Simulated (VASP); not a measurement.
Input of a VASP 6.6.1 run:

INCAR

```
ALGO = Normal ; EDIFF = 1E-7
EDIFFG = -0.04 ; ENCUT = 600
GGA = PE ; IBRION = 2
ISIF = 3 ; ISMEAR = 0
LASPH = True ; LCHARG = False
LREAL = False ; LWAVE = False
NELM = 100 ; NSW = 90
PREC = Accurate ; SIGMA = 0.1
```

File KPOINTS:

```
k-points
0
Gamma
  4 4 4
```

The input POSCAR:

```
Y2LuN3
1.0
    4.3511283400      0.0000000000      0.0000000000
    0.0000000000      5.1035555200      0.0000000000
    0.0000000000      0.0000000000      5.3509656000
Y Lu N
2 1 3
Direct
    0.5000000000      0.0000000000      0.0000000000
    0.5000000000      0.0000000000      0.5000000000
    0.5000000000      0.5000000000      0.5000000000
    0.2288667400      0.5000000000      0.0000000000
    0.7711332600      0.5000000000      0.0000000000
    0.0000000000      0.0000000000      0.0000000000
```

Potentials or basis: VASP PAW PBE potentials, release 64 (Y_sv, Lu, N).

Run with:

```sh
$ cat potpaw_PBE.64/Y_sv/POTCAR potpaw_PBE.64/Lu/POTCAR potpaw_PBE.64/N/POTCAR > POTCAR
$ mpirun -np 1 vasp_std > vasp.out
```

(1) Predict the space group after relaxing (to 0.1 Å).

(2) Estimate the band gap on the k mesh.

Results:

(1) Pmmm (No. 47).

(2) zero (bands 31 and 32 overlap by 1.09 eV).

Caveat: the k points lie up to 0.38 Å⁻¹ apart in the final cell, too coarse for converged energies and pressures of a metal; spin-orbit coupling is left out, which moves the levels of the heavy elements.

The PBE cell relaxation behind this (6 atoms in its input) took 42 min on one MPI rank of Intel Xeon 6975P-C (Granite Rapids). The host was shared, so the time is rough.
